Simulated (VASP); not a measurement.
The system is Ni.

```
Ni
1.0
     0.00000    1.76194    1.76194
     1.76194    0.00000    1.76194
     1.76194    1.76194    0.00000
Ni
1
Direct
  0.00000 0.00000 0.00000
```

* Program: VASP 6.6.1
* Task: relaxation of cell and atoms
* Functional: RPBE
* Potentials or basis: VASP PAW PBE potentials, release 64 (Ni)
* Cutoff: 600 eV
* k mesh: 15 × 15 × 15
* Occupations: fermi-dirac, width 0.1 eV
* Spin: no spin polarisation

At the start: pressure 4.0 GPa; volume 10.94 Å³/atom.

How do energy, volume and symmetry change on relaxing?

Over 3 steps the energy falls by 2.9 meV/atom and the volume is 11.18 Å³/atom (+2.2 %); space group Fm-3m (No. 225, to 0.05 Å).

Step by step:
```
step  energy change (eV)  largest force (eV/Å)  pressure (GPa)  volume (Å³)
   1              0.0000                0.0000            4.05        10.94
   2             -0.0008                0.0000           -3.11        11.38
   3             -0.0029                0.0000            0.02        11.18
```

Final structure:
```
Ni
1.0
     0.00000    1.77453    1.77453
     1.77453    0.00000    1.77453
     1.77453    1.77453    0.00000
Ni
1
Direct
  0.00000 0.00000 0.00000
```

Caveat: the PAW data sets were made with another functional, which shifts forces and pressure a little; the run has no spin polarisation.

Run time: the RPBE cell relaxation behind this needed 12 s of wall time on one MPI rank of Intel Xeon 6975P-C (Granite Rapids). Launch command: `mpirun -np 1 vasp_std > vasp.out`. The host was shared, so the time is rough.
